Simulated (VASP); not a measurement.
# Os (P6_3/mmc) in VASP: further runs, part 2 of 2

VASP 6.6.1. The steps go on from the part before.

## Step 4: Single point, LDA

This run uses another cell than the first one, of 13.14 Å³/atom.

File INCAR:

```
ALGO = Normal ; EDIFF = 1E-6
ENCUT = 600 ; GGA = CA
GGA_COMPAT = False ; ISIF = 2
ISMEAR = -1 ; LASPH = True
LCHARG = False ; LREAL = False
LWAVE = False ; NBANDS = 15
NELM = 120 ; PREC = Accurate
SIGMA = 0.05
```

File KPOINTS:

```
k-points
0
Gamma
  9 9 5
```

File POSCAR:

```
Os
1.0
    2.6755516659      0.0000000000      0.0000000000
   -1.3377758329      2.3170957118      0.0000000000
    0.0000000000      0.0000000000      4.2403533115
Os
2
Direct
    0.3333333333      0.6666666667      0.2500000000
    0.6666666667      0.3333333333      0.7500000000
```

Potentials or basis: VASP PAW LDA potentials, release 64 (Os).

Run with:

```sh
$ cat potpaw_LDA.64/Os/POTCAR > POTCAR
$ mpirun -np 1 vasp_std > vasp.out
```

OUTCAR:

```text
EDIFF = 1E-6
   ENCUT = 600
   GGA = CA
   ISIF = 2
   ISMEAR = -1
   LASPH = True
   LREAL = False
   NELM = 120
   PREC = Accurate

 ion  position               nearest neighbor table
   1  0.333  0.667  0.250-   2 2.62   2 2.62   2 2.62   2 2.62   2 2.62   2 2.62
   2  0.667  0.333  0.750-   1 2.62   1 2.62   1 2.62   1 2.62   1 2.62   1 2.62

  LATTYP: Found a hexagonal cell.
 ALAT       =     2.6755516659
 C/A-ratio  =     1.5848519636

  Lattice vectors:

 A1 = (   2.6755516659,   0.0000000000,   0.0000000000)
 A2 = (  -1.3377758329,   2.3170957118,   0.0000000000)
 A3 = (   0.0000000000,   0.0000000000,   4.2403533115)

Analysis of symmetry for initial positions (statically):
=====================================================================
 Subroutine PRICEL returns:
 Original cell was already a primitive cell.

 Routine SETGRP: Setting up the symmetry group for a
 hexagonal supercell.

 Subroutine GETGRP returns: Found 24 space group operations
 (whereof 12 operations were pure point group operations)
 out of a pool of 24 trial point group operations.

[... 177 lines left out ...]
      5       7.2604      2.00000
      6       7.9338      2.00000
      7       7.9338      2.00000
      8       8.7020      2.00000
      9       8.7020      2.00000
     10      10.5184      1.68357
     11      12.2339      0.00000
     12      12.2339      0.00000
     13      20.1926      0.00000
     14      24.4675      0.00000
[... 401 lines left out ...]
      2       4.4292      2.00000
      3       4.4292      2.00000
      4       5.4544      2.00000
      5       6.6688      2.00000
      6       6.6688      2.00000
      7       8.7771      2.00000
      8      11.2745      0.00000
      9      12.1290      0.00000
     10      12.1290      0.00000
     11      16.8159      0.00000
     12      16.8159      0.00000
     13      19.4589      0.00000
     14      24.1583      0.00000
     15      24.1583      0.00000

 [... further k-points ...]

------------------------ aborting loop because EDIFF is reached ----------------------------------------

  FORCE on cell =-STRESS in cart. coord.  units (eV):
  Direction    XX          YY          ZZ          XY          YZ          ZX
  --------------------------------------------------------------------------------------
  -------------------------------------------------------------------------------------
  Total        3.5861549      3.5861549      3.5653421      0.0000000     -0.0000000      0.0000000
  in kB      218.5648221    218.5648221    217.2963508      0.0000000     -0.0000000      0.0000000
  external PRESSURE =     218.1419984 kB  Pullay stress =       0.0000000 kB

 VOLUME and BASIS-vectors are now :
 -----------------------------------------------------------------------------
  energy-cutoff  :      600.00
  volume of cell :       26.29
      direct lattice vectors                 reciprocal lattice vectors
     2.675551666  0.000000000  0.000000000     0.373754696  0.215787374  0.000000000
    -1.337775833  2.317095712  0.000000000     0.000000000  0.431574749  0.000000000
     0.000000000  0.000000000  4.240353311     0.000000000  0.000000000  0.235829405

 POSITION                                       TOTAL-FORCE (eV/Angst)
 -----------------------------------------------------------------------------------
     -0.00000      1.54473      1.06009         0.000000     -0.000000      0.000000
      1.33778      0.77237      3.18026        -0.000000      0.000000      0.000000
 -----------------------------------------------------------------------------------
    total drift:                                0.000000     -0.000000     -0.000000

  FREE ENERGIE OF THE ION-ELECTRON SYSTEM (eV)
  ---------------------------------------------------
  free  energy   TOTEN  =       -25.2663928106 eV

  energy  without entropy=      -25.2578596812  energy(sigma->0) =      -25.26212625
```

Wall time 19 s (1 thread of Intel Xeon 8259CL, shared host); peak memory 0.15 GiB.

Results:

```yaml
Free_energy: -25.2664 eV
Pressure: 21.8 GPa
Band_gap_on_the_k_mesh: zero (bands 8 and 9 overlap by 4.24 eV)
```

Stress tensor (GPa, compression positive):
```
21.86  0.00  0.00
 0.00 21.86  0.00
 0.00  0.00 21.73
```

Caveat: the cell stands under pressure; spin-orbit coupling is left out, which moves the levels of the heavy elements.

## Step 5: Single point, LDA

This run uses another cell than the first one, of 13.69 Å³/atom.

File INCAR:

```
SYSTEM = Os
  PREC = Accurate
  ENCUT = 600
  EDIFF = 1E-6
  ISMEAR = -1
  SIGMA = 0.05
  LREAL = .FALSE.
  LASPH = .TRUE.
  NELM = 120
  ALGO = Normal
  ISIF = 2
  LWAVE = .FALSE.
  LCHARG = .FALSE.
  NBANDS = 15
  GGA_COMPAT = .FALSE.
```

File KPOINTS:

```
Automatic mesh
0
G
  9 9 5
  0 0 0
```

File POSCAR:

```
Os
1.0
    2.7133493871      0.0000000000      0.0000000000
   -1.3566746936      2.3498294986      0.0000000000
    0.0000000000      0.0000000000      4.2931916994
Os
2
Direct
    0.3333333333      0.6666666667      0.2500000000
    0.6666666667      0.3333333333      0.7500000000
```

Run with:

```sh
$ cat potpaw_LDA.64/Os/POTCAR > POTCAR
$ mpirun -np 1 vasp_std > vasp.out
```

It took 18 s on 1 thread of Intel Xeon 8259CL, shared host; peak memory 0.15 GiB.

Results (log left out):

```yaml
Free_energy: -25.3426 eV
Pressure: 1.3 GPa
Band_gap_on_the_k_mesh: zero (bands 8 and 9 overlap by 3.98 eV)
```

Stress tensor (GPa, compression positive):
```
1.34 0.00 0.00
0.00 1.34 0.00
0.00 0.00 1.21
```

Levels at points of the mesh, in eV from the Fermi level:
```tsv
k point	band 5	band 6	band 7	band 8	band 9	band 10	band 11	band 12
(0.00, 0.00, 0.00)	-3.12	-2.51	-2.51	-1.80	-1.80	-0.07	1.54	1.54
```

Caveat: spin-orbit coupling is left out, which moves the levels of the heavy elements.

## Step 6: The runs side by side

```csv
cell,gap on the mesh (eV),pressure (GPa)
"a = 2.703, b = 2.703, c = 4.279 Å, angles 90.0, 90.0, 120.0°, 2 atoms",none,6.4
"a = 2.694, b = 2.694, c = 4.266 Å, angles 90.0, 90.0, 120.0°, 2 atoms",none,11.5
"a = 2.676, b = 2.676, c = 4.240 Å, angles 90.0, 90.0, 120.0°, 2 atoms",none,21.8
"a = 2.713, b = 2.713, c = 4.293 Å, angles 90.0, 90.0, 120.0°, 2 atoms",none,1.3
```

Alike in all rows: task single point; level LDA; potentials or basis VASP PAW LDA potentials, release 64 (Os); no spin polarisation; k mesh 9 × 9 × 5; cutoff (eV) 600; smearing fermi-dirac 0.05 eV.

Caveats: spin-orbit coupling is left out, which moves the levels of the heavy elements; the cell stands under pressure (at least some runs).

Absolute energies hang on the potentials; compare differences alone.
